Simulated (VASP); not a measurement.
Crystal: Cs.

```
Cs
1.0
     4.41299    0.00000    0.00000
     0.00000    4.41299    0.00000
     0.00000    0.00000    7.37718
Cs
1
Direct
  0.50000 0.50000 0.00000
```

The cell was generated, and may not be a known phase.

- Program: VASP 6.6.1
- Task: relaxation of cell and atoms
- Functional: PBE
- Potentials or basis: VASP PAW PBE potentials, release 64 (Cs_sv)
- Cutoff: 600 eV
- k mesh: 4 × 4 × 4
- Occupations: gaussian, width 0.1 eV
- Spin: no spin polarisation

At the start: pressure 0.5 GPa; volume 143.67 Å³/atom.

Q: Where does the relaxation end?

A: Over 8 steps the energy falls by 205.6 meV/atom and the volume is 130.77 Å³/atom (-9.0 %); space group P4/mmm (No. 123, to 0.1 Å) before, Pm-3m (No. 221, to 0.1 Å).

The path:
```tsv
step	energy change (eV)	largest force (eV/Å)	pressure (GPa)	volume (Å³)
1	0.0000	0.0000	0.49	143.67
2	-0.0619	0.0000	0.27	152.81
3	-0.1253	0.0000	-0.08	174.35
4	-0.1281	0.0000	-0.12	178.76
5	-0.1285	0.0000	-0.14	180.36
6	-0.1373	0.0000	-0.14	175.36
7	-0.1642	0.0000	-0.15	160.41
8	-0.2056	0.0000	-0.03	130.77
```

Final structure:
```cif
data_structure
_symmetry_space_group_name_H-M 'P 1'
_symmetry_Int_Tables_number 1
_cell_length_a 5.0968
_cell_length_b 5.0968
_cell_length_c 5.0341
_cell_angle_alpha 90.000
_cell_angle_beta 90.000
_cell_angle_gamma 90.000
_cell_volume 130.77
loop_
_atom_site_label
_atom_site_type_symbol
_atom_site_fract_x
_atom_site_fract_y
_atom_site_fract_z
_atom_site_occupancy
Cs1 Cs 0.50000 0.50000 0.00000 1
```

Caveat: a cell axis changed by over 15 % at a fixed basis, so the end point is rough.

Timing: the PBE cell relaxation behind this took 2.4 min on one MPI rank of Intel Xeon 8259CL. Launch command: `mpirun -np 1 vasp_std > vasp.out`. The host was shared with other jobs, which can slow a run.
